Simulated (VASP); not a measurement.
A run of VASP 6.6.1 is set up as follows.

INCAR

```
PREC     = Accurate       # precision mode
ENCUT    = 520            # plane-wave cutoff, eV
EDIFF    = 1E-6           # SCF threshold, eV
ISMEAR   = 0              # smearing method
SIGMA    = 0.1            # smearing width, eV
LREAL    = False          # projectors in reciprocal space
LASPH    = True           # aspherical terms in the spheres
NELM     = 80             # most SCF steps
ALGO     = Normal         # electronic algorithm
ISIF     = 2              # what is computed and relaxed
LWAVE    = False          # write WAVECAR
LCHARG   = False          # write CHGCAR
GGA      = PE             # functional
NBANDS   = 15             # bands
```

Contents of KPOINTS:

```
Automatic mesh
0
Gamma
  6 6 6
```

POSCAR

```
Sb2O
1.0
    4.8922682416      0.0000000000      0.0000000000
   -2.4461341208      4.2368285793      0.0000000000
    0.0000000000      0.0000000000      2.9923225410
Sb O
2 1
Direct
    0.3333333333      0.6666666667      0.5000000000
    0.6666666667      0.3333333333      0.5000000000
    0.0000000000      0.0000000000      0.0000000000
```

Potentials or basis: VASP PAW PBE potentials, release 64 (Sb, O).

Run with:

```sh
$ cat potpaw_PBE.64/Sb/POTCAR potpaw_PBE.64/O/POTCAR > POTCAR
$ mpirun -np 1 vasp_std > vasp.out
```

(1) Estimate the pressure.

(2) What does it give for the band gap on the k mesh?

Results:

(1) -0.1 GPa.

(2) zero (bands 8 and 9 overlap by 2.78 eV).

Caveat: spin-orbit coupling is left out, which moves the levels of the heavy elements.

Time and hardware: the PBE single point behind this (3 atoms in its input) took 30 s (wall time) on one MPI rank of virtual AMD Turin. The host was shared with other jobs.
